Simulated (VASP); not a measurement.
Here is a VASP 6.6.1 calculation.

File POSCAR:

```
Al3Pd
1.0
    4.0243200449      0.0000000000      0.0000000000
    0.0000000000      4.0243200449      0.0000000000
    0.0000000000      0.0000000000      4.0243200449
Pd Al
1 3
Direct
    0.0000000000      0.0000000000      0.0000000000
    0.5000000000      0.5000000000      0.0000000000
    0.5000000000      0.0000000000      0.5000000000
    0.0000000000      0.5000000000      0.5000000000
```

Contents of INCAR.step1:

```
SYSTEM = Al3Pd
PREC = Accurate
ENCUT = 550
ISMEAR = -1
SIGMA = 0.05
LREAL = .FALSE.
LASPH = .TRUE.
NELM = 120
NBANDS = 18
GGA = PE
ALGO = Normal
EDIFF = 1E-5
LWAVE = .TRUE.
LCHARG = .FALSE.
GGA_COMPAT = .FALSE.
```

Contents of INCAR.step2:

```
SYSTEM = Al3Pd
PREC = Accurate
ENCUT = 550
EDIFF = 1E-6
ISMEAR = -1
SIGMA = 0.05
LREAL = .FALSE.
LASPH = .TRUE.
NELM = 120
ALGO = Normal
ISIF = 2
LWAVE = .FALSE.
LCHARG = .TRUE.
METAGGA = R2SCAN
LMIXTAU = .TRUE.
LELF = .TRUE.
LVHAR = .TRUE.
NBANDS = 18
ISTART = 1
GGA_COMPAT = .FALSE.
```

The input KPOINTS:

```
Automatic mesh
0
G
  7 7 7
  0 0 0
```

Potentials or basis: VASP PAW PBE potentials, release 64 (Pd, Al).

Command:

```bash
$ cat potpaw_PBE.64/Pd/POTCAR potpaw_PBE.64/Al/POTCAR > POTCAR
$ cp INCAR.step1 INCAR
$ mpirun -np 1 vasp_std > vasp.out
$ cp INCAR.step2 INCAR
$ mpirun -np 1 vasp_std > vasp.out
```

Problem. Estimate the band gap on the k mesh.

Solution. Zero (an odd number of electrons rules out a gap without spin polarisation).

Problem. Predict the pressure.

Solution. -7.9 GPa.

Caveat: the cell stands under tension; the PAW data sets were made with another functional, which shifts forces and pressure a little.

Time and hardware: the r2SCAN single point behind this (4 atoms in its input) took 54 s (wall time) on one MPI rank of Intel Xeon (Emerald Rapids). The host was shared, so the time is rough.
